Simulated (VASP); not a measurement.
Input of a VASP 6.6.1 run:

File INCAR:

```
PREC = Accurate
ENCUT = 600
EDIFF = 1E-6
ISMEAR = 0
SIGMA = 0.01
LREAL = F
LASPH = T
NELM = 120
ALGO = Normal
ISIF = 2
LWAVE = F
LCHARG = F
GGA = PS
NBANDS = 11
GGA_COMPAT = F
```

Contents of KPOINTS:

```
regular mesh
0
Gamma
  4 4 4
```

File POSCAR:

```
BN
1.0
    0.0000000000      1.8048245542      1.8048245542
    1.8048245542      0.0000000000      1.8048245542
    1.8048245542      1.8048245542      0.0000000000
B N
1 1
Direct
    0.0000000000      0.0000000000      0.0000000000
    0.2500000000      0.2500000000      0.2500000000
```

Potentials or basis: VASP PAW PBE potentials, release 64 (B, N).

Launch:

```console
$ cat potpaw_PBE.64/B/POTCAR potpaw_PBE.64/N/POTCAR > POTCAR
$ mpirun -np 1 vasp_std > vasp.out
```

Task: Estimate the pressure.

Result: -0.3 GPa.

Task: Predict the band gap on the k mesh.

Result: 4.25 eV, indirect (least direct gap 8.75 eV).

Caveat: the k points lie up to 0.75 Å⁻¹ apart; the PAW data sets were made with another functional, which shifts forces and pressure a little. A k mesh can miss the band edges.

Cost: the PBEsol single point behind this (2 atoms in its input) took 1.4 s (wall time) on one MPI rank of Intel Xeon 6975P-C (Granite Rapids). The host was shared, so the time is rough.
